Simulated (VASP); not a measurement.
Wanted: the native input for a VASP 6.6.1 run.

| Quantity | Value |
| --- | --- |
| Task | single point |
| Functional | PBE |
| Dispersion | D3(BJ) |
| Potentials or basis | VASP PAW PBE potentials, release 64 (Mg, O) |
| Cutoff | 520 eV |
| k mesh | 9 × 9 × 1 |
| Occupations | gaussian, width 0.02 eV |
| Spin | no spin polarisation |
| Dipole correction | yes |
| Further INCAR settings | ALGO = Normal; EDIFF = 1e-06; NBANDS = 11; NELMDL = -8 |

The structure of MgO lies in POSCAR:

```
MgO
1.0
    3.2570000000      0.0000000000      0.0000000000
   -1.6285000000      2.8206447401      0.0000000000
    0.0000000000      0.0000000000     28.0000000000
Mg O
1 1
Direct
    0.3333333333      0.6666666667      0.5000000000
    0.6666666667      0.3333333333      0.5000000000
```

The input as run:

INCAR

```
PREC = Accurate ; ENCUT = 520
EDIFF = 1E-6 ; ISMEAR = 0
SIGMA = 0.02 ; LREAL = F
LASPH = T ; NELM = 120
ALGO = Normal ; ISIF = 2
LWAVE = F ; LCHARG = F
LDIPOL = T ; IDIPOL = 3
DIPOL = 0.5 0.5 0.500 ; GGA = PE
IVDW = 12 ; NBANDS = 11
GGA_COMPAT = F ; NELMDL = -8
```

KPOINTS

```
regular mesh
0
Gamma
  9 9 1
```

Potentials or basis: VASP PAW PBE potentials, release 64 (Mg, O).

Launch:

```bash
$ cat potpaw_PBE.64/Mg/POTCAR potpaw_PBE.64/O/POTCAR > POTCAR
$ mpirun -np 1 vasp_std > vasp.out
```

It gave:

| Property | Result |
| --- | --- |
| Band gap on the k mesh | 3.47 eV (least direct gap 3.77 eV) |
| Dispersion energy per atom | -0.082 eV |

It took 51 s on 1 thread of Intel Xeon 8481C, with other jobs on the host, peak memory 0.34 GiB.
